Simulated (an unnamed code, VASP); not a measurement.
One calculation of ZnS, two programs

```
Zn S
1.0
     0.00000    2.69368    2.69368
     2.69368    0.00000    2.69368
     2.69368    2.69368    0.00000
Zn S
1 1
Direct
  0.00000 0.00000 0.00000
  0.75000 0.75000 0.75000
```

Alike in both runs: task relaxation of cell and atoms; functional LDA; k mesh 10 × 10 × 10; occupations gaussian, width 0.02 eV; no spin polarisation.

|  | VASP | unnamed code |
| --- | --- | --- |
| version | VASP 6.6.1 | unnamed code |
| potentials or method | VASP PAW LDA potentials, release 64 (Zn, S), cutoff 600 eV | scalar-relativistic, plane waves, PAW |
| valence electrons in the cell | 18 | 18 |

```csv
,VASP,unnamed code,unnamed code less VASP
"gap on the k mesh at the Fermi level, each at its own relaxed structure (eV)",2.15,2.12,-0.029
relaxed volume (Å³/atom),18.63,18.58,-0.051
relaxed cell length with the largest relative difference (Å),3.749,3.745,-0.0034
```

LDA's correlation is that of Perdew and Zunger in VASP and of Perdew and Wang (1992) in the unnamed code.

How long it took:

|  | VASP | unnamed code |
| --- | --- | --- |
| wall time | not given | 12 s |
| run on | 1 core | 2 threads |
| processor | Intel Xeon 6975P-C | Intel Xeon Platinum 8488C (Sapphire Rapids) |
| launch command | `mpirun -np 1 vasp_std > vasp.out` | `dft run input.yaml --threads 2 --pin off --max-ram 6144MiB --backend cpu --events-out ev --progress --plain --runs-dir out` |

Each run was timed once on a host shared with other jobs, which can slow it. The unnamed code's time covers its whole relaxation, of 5 steps. The unnamed code was a development build. These times show the scale of the cost.
